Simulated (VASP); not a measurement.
Set up this calculation in VASP 6.6.1, as the native input.

```
Task                            : G0W0 quasiparticle levels
Functional                      : PBE
Potentials or basis             : VASP PAW PBE potentials, release 64 (Na_sv_GW, I_GW)
Cutoff                          : 500 eV
k mesh                          : 4 × 4 × 4
Occupations                     : gaussian, width 0.01 eV
Spin                            : no spin polarisation
Dipole correction               : no
GW scheme                       : G0W0
GW iterations                   : 1
Cutoff of the response function : 150
Frequency points                : 96
Empty bands                     : 281
Further INCAR settings          : ALGO = EVGW0; EDIFF = 1e-08; NBANDS = 289
```

The system is NaI.

```
Na I
1.0
     0.04845    3.22972    3.22972
     3.22972    0.04845    3.22972
     3.27817    3.27817    0.00000
Na I
1 1
Direct
  0.00000 0.00000 0.00000
  0.50000 0.50000 0.50000
```

One way to write it, as run:

POSCAR

```
NaI
1.0
    0.0484458082      3.2297205484      3.2297205484
    3.2297205484      0.0484458082      3.2297205484
    3.2781663566      3.2781663566      0.0000000000
Na I
1 1
Direct
    0.0000000000      0.0000000000      0.0000000000
    0.5000000000      0.5000000000      0.5000000000
```

INCAR.step1

```
  PREC = Accurate
  ENCUT = 500
  EDIFF = 1E-8
  ISMEAR = 0
  SIGMA = 0.01
  LREAL = F
  LASPH = T
  NELM = 80
  ALGO = Normal
  LWAVE = T
  LCHARG = F
  GGA = PE
```

INCAR.step2

```
  PREC = Accurate
  ENCUT = 500
  EDIFF = 1E-8
  ISMEAR = 0
  SIGMA = 0.01
  LREAL = F
  LASPH = T
  NELM = 1
  ALGO = Exact
  LWAVE = T
  LCHARG = F
  GGA = PE
  NBANDS = 289
  LOPTICS = T
  ISTART = 1
```

INCAR.step3

```
  PREC = Accurate
  ENCUT = 500
  EDIFF = 1E-8
  ISMEAR = 0
  SIGMA = 0.01
  LREAL = F
  LASPH = T
  ALGO = EVGW0
  LWAVE = F
  LCHARG = F
  GGA = PE
  NELMGW = 1
  NBANDS = 289
  ENCUTGW = 150.0
  NOMEGA = 96
  PRECFOCK = Fast
  ISTART = 1
  NBANDSGW = 16
  OMEGAMAX = 30
```

KPOINTS

```
Automatic mesh
0
Gamma
  4 4 4
```

Potentials or basis: VASP PAW PBE potentials, release 64 (Na_sv_GW, I_GW).

Command:

```bash
$ cat potpaw_PBE.64/Na_sv_GW/POTCAR potpaw_PBE.64/I_GW/POTCAR > POTCAR
$ cp INCAR.step1 INCAR
$ mpirun -np 1 vasp_std > vasp.out
$ cp INCAR.step2 INCAR
$ mpirun -np 1 vasp_std > vasp.out
$ cp INCAR.step3 INCAR
$ mpirun -np 1 vasp_std > vasp.out
```

Results of the run:

```json
{
  "Quasiparticle gap": "5.66 eV",
  "Least direct quasiparticle gap": "5.66 eV",
  "Band gap of the starting levels on the mesh": "3.58 eV",
  "Least direct gap of the starting levels on the mesh": "3.58 eV"
}
```

Caveat: the k points lie up to 0.43 Å⁻¹ apart; bands, screening cutoff and mesh are small and nothing is extrapolated, so the quasiparticle values aren't converged; spin-orbit coupling is left out, which moves the levels of the heavy elements.

It took 18 min on 1 thread of Intel Xeon 8259CL (shared host), peak memory 1.3 GiB.
